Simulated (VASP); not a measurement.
# AlCo (WC type) (P-6m2) in VASP: notebook

The runs below take AlCo (WC type) through relaxation of cell and atoms, with PBE.

All numbers are computed with VASP 6.6.1; they aren't measurements. Logs are shortened: lines on timing, memory, paths and dates and some standing lists are left out, and cuts for length are marked.

### 1 The cell of the first run

It takes space group P-6m2 (No. 187, hexagonal). Conventional cell: a = 2.604 Å, b = 2.604 Å, c = 3.685 Å, α = 90.00°, β = 90.00°, γ = 120.00°. Co (site symmetry -6m2) has 6 Al at 2.38 Å and 6 Co at 2.60 Å within 3.1 Å. Within 3.1 Å of Al (site symmetry -6m2) lie 6 Co at 2.38 Å and 6 Al at 2.60 Å.

### 2 Relaxation of cell and atoms, PBE, target pressure 25 GPa, at which the enthalpy is minimised

File INCAR:

```
SYSTEM = AlCo
PREC = Accurate
ENCUT = 600
EDIFF = 1E-6
ISMEAR = -1
SIGMA = 0.08
LREAL = .FALSE.
LASPH = .TRUE.
NELM = 80
ALGO = Normal
ISIF = 3
LWAVE = .FALSE.
LCHARG = .FALSE.
GGA = PE
IBRION = 2
NSW = 32
EDIFFG = -0.005
PSTRESS = 250.0
```

File KPOINTS:

```
regular mesh
0
G
  15 15 13
  0 0 0
```

File POSCAR:

```
AlCo
1.0
    2.6037275395      0.0000000000      0.0000000000
   -1.3018637698      2.2548941938      0.0000000000
    0.0000000000      0.0000000000      3.6850986673
Co Al
1 1
Direct
    0.0000000000      0.0000000000      0.0000000000
    0.3333333333      0.6666666667      0.5000000000
```

Potentials or basis: VASP PAW PBE potentials, release 64 (Co, Al).

Command:

```
cat potpaw_PBE.64/Co/POTCAR potpaw_PBE.64/Al/POTCAR > POTCAR
mpirun -np 1 vasp_std > vasp.out
```

OUTCAR:

```text
SYSTEM = AlCo
   PREC = Accurate
   ENCUT = 600
   EDIFF = 1E-6
   ISMEAR = -1
   LREAL = .FALSE.
   LASPH = .TRUE.
   NELM = 80
   ISIF = 3
   GGA = PE
   IBRION = 2
   NSW = 32
   EDIFFG = -0.005
   PSTRESS = 250.0

 ion  position               nearest neighbor table
   1  0.000  0.000  0.000-   2 2.38   2 2.38   2 2.38   2 2.38   2 2.38   2 2.38
   2  0.333  0.667  0.500-   1 2.38   1 2.38   1 2.38   1 2.38   1 2.38   1 2.38

  LATTYP: Found a hexagonal cell.
 ALAT       =     2.6037275395
 C/A-ratio  =     1.4153165458

  Lattice vectors:

 A1 = (   2.6037275395,   0.0000000000,   0.0000000000)
 A2 = (  -1.3018637698,   2.2548941938,   0.0000000000)
 A3 = (   0.0000000000,   0.0000000000,   3.6850986673)

Analysis of symmetry for initial positions (statically):
=====================================================================
 Subroutine PRICEL returns:
 Original cell was already a primitive cell.

 Routine SETGRP: Setting up the symmetry group for a
 hexagonal supercell.

 Subroutine GETGRP returns: Found 12 space group operations
 (whereof 12 operations were pure point group operations)
 out of a pool of 24 trial point group operations.

The static configuration has the point symmetry D_3h.

Analysis of symmetry for dynamics (positions and initial velocities):
=====================================================================
 Subroutine PRICEL returns:
 Original cell was already a primitive cell.

 Routine SETGRP: Setting up the symmetry group for a
 hexagonal supercell.

 Subroutine GETGRP returns: Found 12 space group operations
 (whereof 12 operations were pure point group operations)
 out of a pool of 24 trial point group operations.

The dynamic configuration has the point symmetry D_3h.

 Subroutine INISYM returns: Found 12 space group operations
 (whereof 12 operations are pure point group operations),
 and found     1 'primitive' translations

----------------------------------------------------------------------------------------

                                     Primitive cell

  volume of cell :      21.6357

  direct lattice vectors                    reciprocal lattice vectors
     2.603727539  0.000000000  0.000000000     0.384064763  0.221739894  0.000000000
    -1.301863770  2.254894194  0.000000000     0.000000000  0.443479788  0.000000000
     0.000000000  0.000000000  3.685098667     0.000000000  0.000000000  0.271363155

  length of vectors
     2.603727539  2.603727540  3.685098667     0.443479788  0.443479788  0.271363155

  position of ions in fractional coordinates (direct lattice)
     0.000000000  0.000000000  0.000000000
     0.333333333  0.666666667  0.500000000

  ion indices of the primitive-cell ions
   primitive index   ion index
                 1           1
                 2           2

----------------------------------------------------------------------------------------

 KPOINTS: regular mesh

Automatic generation of k-mesh.
 Grid dimensions read from file:
 generate k-points for:   15   15   13

 Generating k-lattice:

  Cartesian coordinates                     Fractional coordinates (reciprocal lattice)
     0.025604318  0.014782660  0.000000000     0.066666667  0.000000000  0.000000000
     0.000000000  0.029565319  0.000000000     0.000000000  0.066666667  0.000000000
     0.000000000  0.000000000  0.020874089     0.000000000  0.000000000  0.076923077

  Length of vectors
     0.029565319  0.029565319  0.020874089

  Shift w.r.t. Gamma in fractional coordinates (k-lattice)
     0.000000000  0.000000000  0.000000000

 Subroutine IBZKPT returns following result:
 ===========================================

 Found    189 irreducible k-points:

 Following reciprocal coordinates:
            Coordinates               Weight
  0.000000  0.000000  0.000000      1.000000
  0.066667  0.000000  0.000000      6.000000
  0.133333 -0.000000  0.000000      6.000000
  0.200000  0.000000  0.000000      6.000000
  0.266667 -0.000000  0.000000      6.000000
  0.333333  0.000000  0.000000      6.000000
[... 16 lines left out ...]
  0.333333  0.200000  0.000000     12.000000
  0.400000  0.200000  0.000000      6.000000
 [... further k-points ...]
   k-points           NKPTS =    189   k-points in BZ     NKDIM =    189   number of bands    NBANDS=     10
   number of dos      NEDOS =    301   number of ions     NIONS =      2
   total plane-waves  NPLWV =  17280
   dimension x,y,z NGX =    24 NGY =   24 NGZ =   30
   dimension x,y,z NGXF=    48 NGYF=   48 NGZF=   60
   ions per type =               1   1
   NGX,Y,Z   is equivalent  to a cutoff of  15.32, 15.32, 13.53 a.u.
   NGXF,Y,Z  is equivalent  to a cutoff of  30.65, 30.65, 27.07 a.u.
 SYSTEM =  AlCo
   PREC   = accura    normal or accurate (medium, high low for compatibility)
   ISTART =      0    job   : 0-new  1-cont  2-samecut
   ICHARG =      2    charge: 1-file 2-atom 10-const
   ISPIN  =      1    spin polarized calculation?
   LNONCOLLINEAR =      F non collinear calculations
   LSORBIT =      F    spin-orbit coupling
   LASPH  =      T    aspherical Exc in radial PAW
   ENCUT  =  600.0 eV  44.10 Ry    6.64 a.u.   5.20  5.20  7.36*2*pi/ulx,y,z
   NELM   =     80;   NELMIN=  2; NELMDL= -5     # of ELM steps
   EDIFF  = 0.1E-05   stopping-criterion for ELM
   LREAL  =      F    real-space projection
   EDIFFG = -.5E-02   stopping-criterion for IOM
   NSW    =     32    number of steps for IOM
   IBRION =      2    ionic relax: 0-MD 1-quasi-New 2-CG
   NFREE  =      1    steps in history (QN), initial steepest desc. (CG)
   ISIF   =      3    stress and relaxation
   ISYM   =      2    0-nonsym 1-usesym 2-fastsym
   POTIM  = 0.5000    time-step for ionic-motion
   TEBEG  =    0.0;   TEEND  =   0.0 temperature during run
   PSTRESS=  250.0 pullay stress
   NELECT =      12.0000    total number of electrons
   NUPDOWN=      -1.0000    fix difference up-down
   EMIN   =  10.00;   EMAX   =-10.00  energy-range for DOS
   EFERMI =   0.00;   METHOD = LEGACY
   ISMEAR =    -1;   SIGMA  =   0.08  broadening in eV -4-tet -1-fermi 0-gaus
   EFERMI_NEDOS =   21; number of points for ismear=-14 and -15
   IALGO  =     38    algorithm
   IMIX   =      4    mixing-type and parameters
     AMIX     =   0.40;   BMIX     =  1.00
     AMIX_MAG =   1.60;   BMIX_MAG =  1.00
  volume/ion in A,a.u.               =      10.82        73.00
  Fermi-wavevector in a.u.,A,eV,Ry     =   1.345070  2.541814 24.615851  1.809214
  Thomas-Fermi vector in A             =   2.473013
   LORBIT       =      0    0 simple, 1 ext, 2 COOP (PROOUT), +10 PAW based schemes
   GGA     = PE    functional components
   LHFCALC =     F    Hartree Fock is set to
   AEXX    =    0.0000 exact exchange contribution
   IVDW    =     0    specifies the selected vdW correction
   LEPSILON=     F    determine dielectric tensor
   LRPA    =     F    only Hartree local field effects (RPA)
 conjugate gradient relaxation of ions
 non-spin polarized calculation
  energy-cutoff  :      600.00
  volume of cell :       21.64
 maximum number of plane-waves:       739
 NGX is ok and might be reduce to    24

--------------------------------------- Ionic step        1  -------------------------------------------

 number of electron      12.0000003 magnetization

 Free energy of the ion-electron system (eV)
  ---------------------------------------------------
  ext. energy  EPLUGINS =         0.00000000
  ---------------------------------------------------
  free energy    TOTEN  =       -11.25272909 eV

  energy without entropy =      -11.21602021  energy(sigma->0) =      -11.23437465

------------------------ aborting loop because EDIFF is reached ----------------------------------------

  FORCE on cell =-STRESS in cart. coord.  units (eV):
  Direction    XX          YY          ZZ          XY          YZ          ZX
  --------------------------------------------------------------------------------------
  -------------------------------------------------------------------------------------
  Total        3.3713594      3.3713594      3.3079910     -0.0000000      0.0000000     -0.0000000
  in kB      249.6576093    249.6576094    244.9650236     -0.0000000      0.0000000     -0.0000000
  external PRESSURE =      -1.9065859 kB  Pullay stress =     250.0000000 kB
[... 137 lines left out ...]
  enthalpy is  TOTEN    =        -7.8767831414 eV   P V=        3.3722177972

--------------------------------------- Ionic step        5  -------------------------------------------

 number of electron      12.0000003 magnetization

 Free energy of the ion-electron system (eV)
  ---------------------------------------------------
  ext. energy  EPLUGINS =         0.00000000
  ---------------------------------------------------
  free energy    TOTEN  =       -11.25083783 eV

  energy without entropy =      -11.21411285  energy(sigma->0) =      -11.23247534

 E-fermi :  11.3518     XC(G=0): -12.5997

 val. band max:       11.3242849793   @ k =   0.3333   0.0667   0.4615
 cond. band min:      11.3568703424   @ k =   0.2667   0.2000   0.3077
 fundamental gap:      0.0325853631
 Fermi energy:        11.3517822112

 k-point     1 :       0.0000    0.0000    0.0000
  band No.  band energies     occupation
      1      -0.2090      2.00000
      2       7.5703      2.00000
      3       9.7817      2.00000
      4       9.7817      2.00000
      5       9.9551      2.00000
      6      10.7436      1.99900
      7      10.7436      1.99900
      8      15.5048      0.00000
      9      25.5542      0.00000
     10      25.5542      0.00000
[... 287 lines left out ...]
 k-point    24 :       0.4000    0.2000    0.0000
  band No.  band energies     occupation
      1       6.3230      2.00000
      2       7.4316      2.00000
      3       8.3693      2.00000
      4       8.4627      2.00000
      5       9.6505      2.00000
      6      11.5848      0.10310
      7      12.9662      0.00000
      8      15.1048      0.00000
      9      17.9743      0.00000
     10      20.5368      0.00000

 [... further k-points ...]

------------------------ aborting loop because EDIFF is reached ----------------------------------------

  FORCE on cell =-STRESS in cart. coord.  units (eV):
  Direction    XX          YY          ZZ          XY          YZ          ZX
  --------------------------------------------------------------------------------------
  -------------------------------------------------------------------------------------
  Total        3.3682248      3.3682248      3.3706593     -0.0000000      0.0000000      0.0000000
  in kB      249.5681743    249.5681743    249.7485609     -0.0000000      0.0000000      0.0000000
  external PRESSURE =      -0.3716968 kB  Pullay stress =     250.0000000 kB
[... 17 lines left out ...]
  FREE ENERGIE OF THE ION-ELECTRON SYSTEM (eV)
  ---------------------------------------------------
  free  energy   TOTEN  =       -11.2508378273 eV

  energy  without entropy=      -11.2141128515  energy(sigma->0) =      -11.23247534

  enthalpy is  TOTEN    =        -7.8767850519 eV   P V=        3.3740527754

 reached required accuracy - stopping structural energy minimisation
```

Run time: 58 s. Hardware: 1 thread of Intel Xeon 6975P-C (Granite Rapids), shared host; peak memory 0.2 GiB.

Results:

| Property | Result |
| --- | --- |
| Free energy | -11.2508 eV |
| Relaxed volume | 10.81 Å³/atom |
| Relaxed cell | a = 2.605 Å, b = 2.605 Å, c = 3.680 Å, α = 90.00°, β = 90.00°, γ = 120.00° |
| Space group after relaxing (to 0.1 Å) | P-6m2 (No. 187) |
| Energy change on relaxing (the run minimises the enthalpy) | +0.9 meV/atom |
| Ionic steps | 5 |
| Pressure after relaxing | 25.0 GPa |
| Band gap on the k mesh | zero (bands 6 and 7 overlap by 1.89 eV) |

Step by step:
| step | energy change (eV) | largest force (eV/Å) | pressure (GPa) | volume (Å³) |
| --- | --- | --- | --- | --- |
| 1 | 0.0000 | 0.0000 | 24.81 | 21.64 |
| 2 | 0.0063 | 0.0000 | 25.33 | 21.60 |
| 3 | 0.0036 | 0.0000 | 25.08 | 21.61 |
| 4 | 0.0037 | 0.0000 | 25.10 | 21.61 |
| 5 | 0.0019 | 0.0000 | 24.96 | 21.62 |

Final structure:
```
Co Al
1.0
     2.60473    0.00000    0.00000
    -1.30237    2.25576    0.00000
     0.00000    0.00000    3.68016
Co Al
1 1
Direct
  0.00000 0.00000 0.00000
  0.33333 0.66667 0.50000
```

Levels at points of the mesh, in eV from the Fermi level:
```tsv
k point	band 2	band 3	band 4	band 5	band 6	band 7	band 8	band 9	band 10
(0.00, 0.00, 0.00)	-3.78	-1.57	-1.57	-1.40	-0.61	-0.61	4.15	14.20	14.20
```

Caveat: the cell is relaxed towards a set pressure, so the run minimises the enthalpy, not the energy; the run has no spin polarisation.

### 3 Relaxation of cell and atoms, PBE, target pressure 25 GPa, at which the enthalpy is minimised

This run uses another cell than the first one, of 11.81 Å³/atom.

File INCAR:

```
SYSTEM = AlCo
  PREC = Accurate
  ENCUT = 600
  EDIFF = 1E-7
  ISMEAR = -1
  SIGMA = 0.08
  LREAL = .False.
  LASPH = .True.
  NELM = 100
  ALGO = Normal
  ISIF = 3
  LWAVE = .False.
  LCHARG = .False.
  GGA = PE
  IBRION = 2
  NSW = 60
  EDIFFG = -0.005
  PSTRESS = 250.0
```

File KPOINTS:

```
regular mesh
0
Gamma
  15 15 13
  0 0 0
```

File POSCAR:

```
AlCo
1.0
    3.0308137038      0.0000000000      0.0000000000
   -1.5154068519      2.6247616616      0.0000000000
    0.0000000000      0.0000000000      2.9701974297
Co Al
1 1
Direct
    0.0000000000      0.0000000000      0.0000000000
    0.3333333333      0.6666666667      0.5000000000
```

Potentials or basis: VASP PAW PBE potentials, release 64 (Co, Al).

Command:

```
cat potpaw_PBE.64/Co/POTCAR potpaw_PBE.64/Al/POTCAR > POTCAR
mpirun -np 1 vasp_std > vasp.out
```

Run time: 3.3 min. Hardware: 1 thread of Intel Xeon 6975P-C (Granite Rapids), shared host; peak memory 0.21 GiB.

The run converged. Its results:

| Item | Value |
| --- | --- |
| Free energy | -11.2507 eV |
| Relaxed volume | 10.81 Å³/atom |
| Relaxed cell | a = 2.605 Å, b = 2.605 Å, c = 3.679 Å, α = 90.00°, β = 90.00°, γ = 120.00° |
| Space group after relaxing (to 0.1 Å) | P-6m2 (No. 187) |
| Energy change on relaxing (the run minimises the enthalpy) | -189.7 meV/atom |
| Ionic steps | 17 |
| Pressure after relaxing | 25.0 GPa |
| Band gap on the k mesh | zero (bands 6 and 7 overlap by 1.89 eV) |

Step by step:
```csv
step,energy change (eV),largest force (eV/Å),pressure (GPa),volume (Å³)
1,0.0000,0.0000,19.01,23.63
2,0.1231,0.0000,32.12,22.13
3,0.2332,0.0000,41.54,21.28
4,0.2182,0.0000,42.37,21.17
5,0.1774,0.0000,45.31,20.80
6,0.1596,0.0000,53.88,19.98
7,0.9157,0.0000,91.97,18.04
8,0.1989,0.0000,58.68,19.62
9,-0.0370,0.0000,47.44,20.14
10,-0.2205,0.0000,34.59,20.85
11,-0.2148,0.0000,35.23,20.81
12,-0.2705,0.0000,32.21,21.04
13,-0.3523,0.0000,27.13,21.46
14,-0.3597,0.0000,26.62,21.51
15,-0.3687,0.0000,25.89,21.56
16,-0.3813,0.0000,24.82,21.64
17,-0.3794,0.0000,24.98,21.62
```

Final structure:
```
Co Al
1.0
     2.60506    0.00000    0.00000
    -1.30253    2.25605    0.00000
     0.00000    0.00000    3.67940
Co Al
1 1
Direct
  0.00000 0.00000 0.00000
  0.33333 0.66667 0.50000
```

Levels at points of the mesh, in eV from the Fermi level:
```
           k point  band 2  band 3  band 4  band 5  band 6  band 7  band 8  band 9  band 10
(0.00, 0.00, 0.00)   -3.78   -1.57   -1.57   -1.39   -0.61   -0.61    4.16   14.20    14.20
```

Caveat: the cell is relaxed towards a set pressure, so the run minimises the enthalpy, not the energy; a cell axis changed by over 15 % at a fixed basis, so the end point is rough; the run has no spin polarisation. Spin polarisation is off, so any magnetic state and its effect on volume and gap are missing.

The gap in the log of VASP goes by the Fermi energy; the results here count the filled bands.